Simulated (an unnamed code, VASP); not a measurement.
## Two plane-wave programs on Si

```xyz
2
Lattice="2.4440 0.0000 0.0000 -1.2220 2.1166 0.0000 0.0000 0.0000 4.1520" Properties=species:S:1:pos:R:3 pbc="T T T"
Si    0.0000    1.4110    1.0380
Si    1.2220    0.7055    3.1140
```

Alike in both runs: task relaxation of cell and atoms; functional revPBE; dispersion D3(BJ); k mesh 13 × 13 × 7; no spin polarisation.

|  | VASP | unnamed code |
| --- | --- | --- |
| version | VASP 6.6.1 | unnamed code |
| potentials or method | VASP PAW PBE potentials, release 64 (Si), cutoff 600 eV | plane waves, PAW |
| occupations | fermi-dirac, width 0.1 eV | fermi-dirac |
| valence electrons in the cell | 8 | 8 |

The unnamed code gave:

| Item | Value |
| --- | --- |
| relaxed volume (Å³/atom) | 12.98 |
| relaxed length of the cell vector where the two differ most in proportion (Å) | 2.611 |

Question: What did VASP give for the same quantities?

Answer: Relaxed volume (Å³/atom): 12.94; relaxed length of the cell vector where the two differ most in proportion (Å): 2.608.

VASP's potentials were made for PBE, not for revPBE.

Noted on VASP's run: the volume moved by over 15 %.

Cost of the runs:

|  | VASP | unnamed code |
| --- | --- | --- |
| wall time | not given | 10 s |
| run on | 1 core | 1 thread |
| processor | Intel Xeon 8259CL | Arm Neoverse V2 |
| launch command | `mpirun -np 1 vasp_std > vasp.out` | not recorded |

Each time is that of a single run on a shared host, so it is rough. The unnamed code's time covers its whole relaxation, of 9 steps. The unnamed code was a development build. These times show the scale of the cost.
